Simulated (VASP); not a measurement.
The system is In4Sb3N.

```
N Sb In
1.0
     4.36989    0.00000    0.00000
    -2.18495    3.78444    0.00000
     0.00000    0.00000   14.50876
N Sb In
1 3 4
Direct
  0.66667 0.33333 0.99933
  0.66667 0.33333 0.49770
  0.33333 0.66667 0.76908
  0.33333 0.66667 0.22599
  0.66667 0.33333 0.85168
  0.66667 0.33333 0.30275
  0.33333 0.66667 0.57558
  0.33333 0.66667 0.02789
```

Base run:

| Property | Result |
| --- | --- |
| Program | VASP 6.6.1 |
| Functional | r2SCAN |
| Potentials or basis | VASP PAW PBE potentials, release 64 (N, Sb, In_d) |
| Cutoff | 660 eV |
| k mesh | 6 × 6 × 2 |
| Occupations | fermi-dirac, width 0.02 eV |
| Spin | no spin polarisation |

Its results: band gap on the k mesh zero (bands 36 and 37 overlap by 0.37 eV); pressure 0.1 GPa; largest force 0.039 eV/Å.

Q: The run is repeated on the same cell with these changes: functional from r2SCAN to PBE; cutoff from 660 eV to 600 eV. What comes out?

A: Band gap on the k mesh zero (bands 36 and 37 overlap by 0.35 eV); pressure 1.7 GPa; largest force 0.191 eV/Å.

Caveats: semilocal functionals underestimate gaps, and a narrow one can read as zero; spin-orbit coupling is left out, which moves the levels of the heavy elements; the PAW data sets were made with another functional, which shifts forces and pressure a little (at least some runs).

Wall-clock times with 8 atoms in the input: PBE single point, 6.7 min; r2SCAN single point, 54 min. They ran on one MPI rank of virtual AMD Turin. Launch command: `mpirun -np 1 vasp_std > vasp.out`. This isn't a like-for-like benchmark. The hosts were shared, so the times are rough.
